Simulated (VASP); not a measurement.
# Ga2Bi2SbPd4Pb2S4 (an interface model) in VASP: single point with PBE

Aim: the single point of Ga2Bi2SbPd4Pb2S4 (an interface model) with PBE.

Program: VASP 6.6.1. These are calculated values, not measurements. Logs are shortened: lines on timing, memory, paths and dates and some standing lists are left out, and cuts for length are marked.

### 1 The cell of the first run

The cell holds layers of an interface, 15 atoms: a = 6.106 Å, b = 5.765 Å, c = 11.506 Å, α = 90.63°, β = 89.89°, γ = 108.03°.

### 2 Single point, PBE

Input file INCAR:

```
SYSTEM = Ga2Bi2SbPd4Pb2S4
ALGO = Normal
EDIFF = 1E-6
ENCUT = 400
GGA = PE
GGA_COMPAT = .False.
ISIF = 2
ISMEAR = -1
LASPH = .True.
LCHARG = .True.
LELF = .True.
LREAL = .False.
LVHAR = .True.
LWAVE = .False.
NBANDS = 90
NELM = 120
PREC = Accurate
SIGMA = 0.0868
```

Input file KPOINTS:

```
Automatic mesh
0
Gamma
  3 4 2
  0 0.5 0.5
```

Input file POSCAR:

```
Ga2Bi2SbPd4Pb2S4
1.0
    6.1056640000     -0.0067690000      0.0057270000
   -1.7781230000      5.4840550000     -0.0317460000
    0.0105320000     -0.0633200000     11.5053550000
Sb Ga S Pd Pb Bi
1 2 4 4 2 2
Direct
    0.4026710000      0.3122670000      0.1225650000
    0.6424600000      0.9574330000      0.3347190000
    0.0170880000      0.6499780000      0.2358950000
    0.7327560000      0.7780120000      0.1833690000
    0.0637110000      0.4493530000      0.0632310000
    0.9601520000      0.3235190000      0.3768790000
    0.3124910000      0.0215920000      0.3072790000
    0.2607390000      0.1586520000      0.5607130000
    0.1447110000      0.6530240000      0.8364070000
    0.7358520000      0.2364810000      0.8984660000
    0.8457640000      0.8371390000      0.6705410000
    0.7745620000      0.3127500000      0.6380280000
    0.6309450000      0.6913530000      0.8852680000
    0.3623000000      0.6886240000      0.6013070000
    0.2724490000      0.1274930000      0.8209840000
```

Potentials or basis: VASP PAW PBE potentials, release 64 (Sb, Ga_d, S, Pd, Pb_d, Bi_d).

Started as:

```bash
> cat potpaw_PBE.64/Sb/POTCAR potpaw_PBE.64/Ga_d/POTCAR potpaw_PBE.64/S/POTCAR potpaw_PBE.64/Pd/POTCAR potpaw_PBE.64/Pb_d/POTCAR potpaw_PBE.64/Bi_d/POTCAR > POTCAR
> mpirun -np 1 vasp_std > vasp.out
```

OUTCAR:

```text
SYSTEM = Ga2Bi2SbPd4Pb2S4
   EDIFF = 1E-6
   ENCUT = 400
   GGA = PE
   ISIF = 2
   ISMEAR = -1
   LASPH = .True.
   LREAL = .False.
   NELM = 120
   PREC = Accurate

 ion  position               nearest neighbor table
   1  0.403  0.312  0.123-   5 2.53   7 2.67   4 2.89  10 3.39  13 3.52  15 3.63
   2  0.642  0.957  0.335-   4 2.17   7 2.18   6 2.43
   3  0.017  0.650  0.236-   4 2.18   5 2.35   6 2.44   7 2.47
   4  0.733  0.778  0.183-   2 2.17   3 2.18   1 2.89
   5  0.064  0.449  0.063-   3 2.35   1 2.53  10 2.75   9 2.85
   6  0.960  0.324  0.377-   2 2.43   3 2.44  12 3.20
   7  0.312  0.022  0.307-   2 2.18   3 2.47   1 2.67   8 3.05
   8  0.261  0.159  0.561-  11 2.93  14 2.96  14 3.00  15 3.00   7 3.05  12 3.11  12 3.46
   9  0.145  0.653  0.836-  15 2.61   5 2.85  13 2.96  10 2.97  14 2.99  11 3.06  13 3.26  15 3.36
                            12 3.37
  10  0.736  0.236  0.898-   5 2.75  15 2.84  13 2.89   9 2.97  13 3.01  12 3.03   1 3.39  15 3.63

  11  0.846  0.837  0.671-  13 2.81  14 2.92   8 2.93  12 2.93  12 2.94   9 3.06  15 3.14  14 3.60

  12  0.775  0.313  0.638-  11 2.93  11 2.94  10 3.03   8 3.11   6 3.20   9 3.37   8 3.46  14 3.60
                            15 3.60  14 3.72  14 3.82  13 3.83
  13  0.631  0.691  0.885-  11 2.81  10 2.89   9 2.96  10 3.01   9 3.26  15 3.38   1 3.52  14 3.66
                            12 3.83  15 3.89  15 4.02
  14  0.362  0.689  0.601-  11 2.92   8 2.96   9 2.99   8 3.00  12 3.60  11 3.60  13 3.66  15 3.72
                            12 3.72  12 3.82
  15  0.272  0.127  0.821-   9 2.61  10 2.84   8 3.00  11 3.14   9 3.36  13 3.38  12 3.60  10 3.63
                             1 3.63  14 3.72  13 3.89  13 4.02

  LATTYP: Found a triclinic cell.
 ALAT       =     5.7652049794
 B/A-ratio  =     1.0590552218
 C/A-ratio  =     1.9956851667
 COS(alpha) =     0.0018594519
 COS(beta)  =     0.0110237770
 COS(gamma) =     0.3094826220

  Lattice vectors:

 A1 = (   1.7781230000,  -5.4840550000,   0.0317460000)
 A2 = (   6.1056640000,  -0.0067690000,   0.0057270000)
 A3 = (   0.0105320000,  -0.0633200000,  11.5053550000)

Analysis of symmetry for initial positions (statically):
=====================================================================
 Subroutine PRICEL returns:
 Original cell was already a primitive cell.

 Routine SETGRP: Setting up the symmetry group for a
 triclinic supercell.

 Subroutine GETGRP returns: Found  1 space group operations
 (whereof  1 operations were pure point group operations)
 out of a pool of  2 trial point group operations.

The static configuration has the point symmetry C_1 .

Analysis of symmetry for dynamics (positions and initial velocities):
=====================================================================
 Subroutine PRICEL returns:
 Original cell was already a primitive cell.

 Routine SETGRP: Setting up the symmetry group for a
 triclinic supercell.

 Subroutine GETGRP returns: Found  1 space group operations
 (whereof  1 operations were pure point group operations)
 out of a pool of  2 trial point group operations.

The dynamic configuration has the point symmetry C_1 .

 Subroutine INISYM returns: Found  1 space group operations
 (whereof  1 operations are pure point group operations),
 and found     1 'primitive' translations

----------------------------------------------------------------------------------------

                                     Primitive cell

  volume of cell :     385.0925

  direct lattice vectors                    reciprocal lattice vectors
     6.105664000 -0.006769000  0.005727000     0.163841112  0.053123860  0.000142388
    -1.778123000  5.484055000 -0.031746000     0.000201295  0.182417899  0.001003757
     0.010532000 -0.063320000 11.505355000    -0.000080999  0.000476891  0.086918748

  length of vectors
     6.105670438  5.765204979 11.505534061     0.172238424  0.182420772  0.086920094

  position of ions in fractional coordinates (direct lattice)
     0.402671000  0.312267000  0.122565000
     0.642460000  0.957433000  0.334719000
[... 44 lines left out ...]
     0.000050324  0.045604475  0.000250939    -0.000000000  0.250000000 -0.000000000
    -0.000040500  0.000238445  0.043459374     0.000000000 -0.000000000  0.500000000

  Length of vectors
     0.057412808  0.045605193  0.043460047

  Shift w.r.t. Gamma in fractional coordinates (k-lattice)
     0.000000000  0.500000000  0.500000000

 Subroutine IBZKPT returns following result:
 ===========================================

 Found     12 irreducible k-points:

 Following reciprocal coordinates:
            Coordinates               Weight
  0.000000  0.125000  0.250000      2.000000
  0.333333  0.125000  0.250000      2.000000
 -0.333333  0.125000  0.250000      2.000000
  0.000000  0.375000  0.250000      2.000000
  0.333333  0.375000  0.250000      2.000000
 -0.333333  0.375000  0.250000      2.000000
  0.000000 -0.375000  0.250000      2.000000
  0.333333 -0.375000  0.250000      2.000000
 -0.333333 -0.375000  0.250000      2.000000
  0.000000 -0.125000  0.250000      2.000000
  0.333333 -0.125000  0.250000      2.000000
 -0.333333 -0.125000  0.250000      2.000000
   k-points           NKPTS =     12   k-points in BZ     NKDIM =     12   number of bands    NBANDS=     90
   number of dos      NEDOS =    301   number of ions     NIONS =     15
   total plane-waves  NPLWV = 128000
   dimension x,y,z NGX =    40 NGY =   40 NGZ =   80
   dimension x,y,z NGXF=    80 NGYF=   80 NGZF=  160
   ions per type =               1   2   4   4   2   2
   NGX,Y,Z   is equivalent  to a cutoff of  10.89, 11.53, 11.56 a.u.
   NGXF,Y,Z  is equivalent  to a cutoff of  21.78, 23.07, 23.12 a.u.
 SYSTEM =  Ga2Bi2SbPd4Pb2S4
   PREC   = accura    normal or accurate (medium, high low for compatibility)
   ISTART =      0    job   : 0-new  1-cont  2-samecut
   ICHARG =      2    charge: 1-file 2-atom 10-const
   ISPIN  =      1    spin polarized calculation?
   LNONCOLLINEAR =      F non collinear calculations
   LSORBIT =      F    spin-orbit coupling
   LASPH  =      T    aspherical Exc in radial PAW
   ENCUT  =  400.0 eV  29.40 Ry    5.42 a.u.   9.96  9.40 18.76*2*pi/ulx,y,z
   NELM   =    120;   NELMIN=  2; NELMDL= -5     # of ELM steps
   EDIFF  = 0.1E-05   stopping-criterion for ELM
   LREAL  =      F    real-space projection
   EDIFFG = 0.1E-04   stopping-criterion for IOM
   NSW    =      0    number of steps for IOM
   IBRION =     -1    ionic relax: 0-MD 1-quasi-New 2-CG
   NFREE  =      0    steps in history (QN), initial steepest desc. (CG)
   ISIF   =      2    stress and relaxation
   ISYM   =      2    0-nonsym 1-usesym 2-fastsym
   POTIM  = 0.5000    time-step for ionic-motion
   TEBEG  =    0.0;   TEEND  =   0.0 temperature during run
   PSTRESS=    0.0 pullay stress
   NELECT =     153.0000    total number of electrons
   NUPDOWN=      -1.0000    fix difference up-down
   EMIN   =  10.00;   EMAX   =-10.00  energy-range for DOS
   EFERMI =   0.00;   METHOD = LEGACY
   ISMEAR =    -1;   SIGMA  =   0.09  broadening in eV -4-tet -1-fermi 0-gaus
   EFERMI_NEDOS =   21; number of points for ismear=-14 and -15
   IALGO  =     38    algorithm
   IMIX   =      4    mixing-type and parameters
     AMIX     =   0.40;   BMIX     =  1.00
     AMIX_MAG =   1.60;   BMIX_MAG =  1.00
  volume/ion in A,a.u.               =      25.67       173.25
  Fermi-wavevector in a.u.,A,eV,Ry     =   1.203512  2.274307 19.707224  1.448440
  Thomas-Fermi vector in A             =   2.339263
   LORBIT       =      0    0 simple, 1 ext, 2 COOP (PROOUT), +10 PAW based schemes
   GGA     = PE    functional components
   LHFCALC =     F    Hartree Fock is set to
   AEXX    =    0.0000 exact exchange contribution
   IVDW    =     0    specifies the selected vdW correction
   LEPSILON=     F    determine dielectric tensor
   LRPA    =     F    only Hartree local field effects (RPA)
 non-spin polarized calculation
  energy-cutoff  :      400.00
  volume of cell :      385.09
 maximum number of plane-waves:      7014
   NGX = 19   NGY = 19   NGZ = 37

 number of electron     152.9999968 magnetization

 Free energy of the ion-electron system (eV)
  ---------------------------------------------------
  ext. energy  EPLUGINS =         0.00000000
  ---------------------------------------------------
  free energy    TOTEN  =       -63.63352470 eV

  energy without entropy =      -63.46133299  energy(sigma->0) =      -63.54742885

 E-fermi :   5.4557     XC(G=0):  -9.7077

 val. band max:        5.4502500256   @ k =   0.3333   0.1250   0.2500
 cond. band min:       5.4625557676   @ k =   0.3333   0.3750   0.2500
 fundamental gap:      0.0123057419
 Fermi energy:         5.4556652299

 k-point     1 :       0.0000    0.1250    0.2500
  band No.  band energies     occupation
      1     -17.2925      2.00000
      2     -17.2793      2.00000
      3     -17.2761      2.00000
      4     -17.2579      2.00000
      5     -17.2392      2.00000
      6     -17.2322      2.00000
[... 1081 lines left out ...]
     87       7.9969      0.00000
     88       8.4752      0.00000
 [bands above 88 left out]

------------------------ aborting loop because EDIFF is reached ----------------------------------------

  FORCE on cell =-STRESS in cart. coord.  units (eV):
  Direction    XX          YY          ZZ          XY          YZ          ZX
  --------------------------------------------------------------------------------------
  -------------------------------------------------------------------------------------
  Total       -2.5660161     -5.6500036     -6.6130780     -2.7807083      1.1064099     -1.7674595
  in kB      -10.6759089    -23.5068376    -27.5137080    -11.5691357      4.6032180     -7.3535143
  external PRESSURE =     -20.5654848 kB  Pullay stress =       0.0000000 kB

 VOLUME and BASIS-vectors are now :
 -----------------------------------------------------------------------------
  energy-cutoff  :      400.00
  volume of cell :      385.09
      direct lattice vectors                 reciprocal lattice vectors
     6.105664000 -0.006769000  0.005727000     0.163841112  0.053123860  0.000142388
    -1.778123000  5.484055000 -0.031746000     0.000201295  0.182417899  0.001003757
     0.010532000 -0.063320000 11.505355000    -0.000080999  0.000476891  0.086918748

 POSITION                                       TOTAL-FORCE (eV/Angst)
 -----------------------------------------------------------------------------------
      1.90462      1.70200      1.40255        -0.033675      0.022290     -0.579547
      2.22374      5.22507      3.82435         0.998586      0.906867      1.770871
     -1.04892      3.54946      2.69352         1.324424     -1.051506      0.910110
      3.09249      4.25009      2.08922        -0.550667     -0.147008     -1.361211
     -0.40934      2.45984      0.71359         0.257942     -0.004921     -0.456804
      5.29108      1.74383      4.33136        -0.648703      0.239367     -0.210122
      1.87281      0.09684      3.53646        -1.419992     -0.285471      0.032935
      1.31579      0.83279      6.44766         0.126720     -0.077697      0.345352
     -0.26879      3.52728      9.60326        -0.108736     -1.217754     -0.096608
      4.08184      1.23500     10.33388         0.100197      0.153793      0.154290
      3.68248      4.54273      7.69308         0.111656     -0.028248      0.069213
      4.17983      1.66950      7.33525        -0.076622     -0.096239     -0.015933
      2.63235      3.73109     10.16699         0.061627      0.571449     -0.149633
      0.99396      3.73592      6.89846         0.228777      0.267171      0.265970
      1.44543      0.64535      9.44323        -0.371533      0.747906     -0.678882
 -----------------------------------------------------------------------------------
    total drift:                               -0.000523      0.001068     -0.000999

  FREE ENERGIE OF THE ION-ELECTRON SYSTEM (eV)
  ---------------------------------------------------
  free  energy   TOTEN  =       -63.6335247003 eV

  energy  without entropy=      -63.4613329916  energy(sigma->0) =      -63.54742885
```

It took 5.3 min on 1 thread of AMD EPYC 7R13 (Zen 3), shared host; peak memory 0.5 GiB.

What came out:

```
Free energy            : -63.6335 eV
Pressure               : -2.1 GPa
Largest force          : 2.226 eV/Å
Band gap on the k mesh : zero (an odd number of electrons rules out a gap without spin polarisation)
```

Forces in eV/Å, atoms in the order of the input:
```
Sb  -0.034  0.022 -0.580
Ga   0.999  0.907  1.771
Ga   1.324 -1.052  0.910
S   -0.551 -0.147 -1.361
S    0.258 -0.005 -0.457
S   -0.649  0.239 -0.210
S   -1.420 -0.285  0.033
Pd   0.127 -0.078  0.345
Pd  -0.109 -1.218 -0.097
Pd   0.100  0.154  0.154
Pd   0.112 -0.028  0.069
Pb  -0.077 -0.096 -0.016
Pb   0.062  0.571 -0.150
Bi   0.229  0.267  0.266
Bi  -0.372  0.748 -0.679
```

Caveat: the k points lie up to 0.36 Å⁻¹ apart, too coarse for converged energies and pressures of a metal; spin-orbit coupling is left out, which moves the levels of the heavy elements.
